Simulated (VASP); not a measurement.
The system is S.

```xyz
1
Lattice="3.6603 0.0000 0.0000 -1.8301 3.1699 0.0000 0.0000 0.0000 1.8690" Properties=species:S:1:pos:R:3 pbc="T T T"
S     0.0000    0.0000    0.0000
```

This isn't the form of S at room conditions, which is orthorhombic, of S8 rings.

- Program: VASP 6.6.1
- Task: relaxation of shape and atoms at fixed volume
- Functional: PBE
- Potentials or basis: VASP PAW PBE potentials, release 64 (S)
- Cutoff: 500 eV
- k mesh: 16 × 16 × 14
- Occupations: fermi-dirac, width 0.08 eV
- Spin: no spin polarisation

At the start: pressure 24.4 GPa; volume 21.69 Å³/atom.

Problem. How do energy, volume and symmetry change on relaxing?

Solution. Over 5 steps the energy falls by 568.2 meV/atom; space group P6/mmm (No. 191, to 0.1 Å) before and after.

The path:
```csv
step,energy change (eV),largest force (eV/Å),pressure (GPa),volume (Å³)
1,0.0000,0.0000,24.40,21.69
2,-0.2871,0.0000,-10.69,21.69
3,-0.5679,0.0000,0.83,21.69
4,-0.5675,0.0000,-0.50,21.69
5,-0.5682,0.0000,0.29,21.69
```

Final structure:
```yaml
crystal:
  lattice:
    - [3.41109, 0.00000, 0.00000]
    - [-1.70555, 2.95409, 0.00000]
    - [0.00000, 0.00000, 2.15207]
  atoms:
    - { symbol: S, position: [0.00000, 0.00000, 0.00000] }
```

Caveat: a cell axis changed by over 15 % at a fixed basis, so the end point is rough.

Run time: the PBE cell relaxation behind this took 68 s of wall time on one MPI rank of Intel Xeon 8481C. The command was `mpirun -np 1 vasp_std > vasp.out`. The host was shared, so the time is rough.
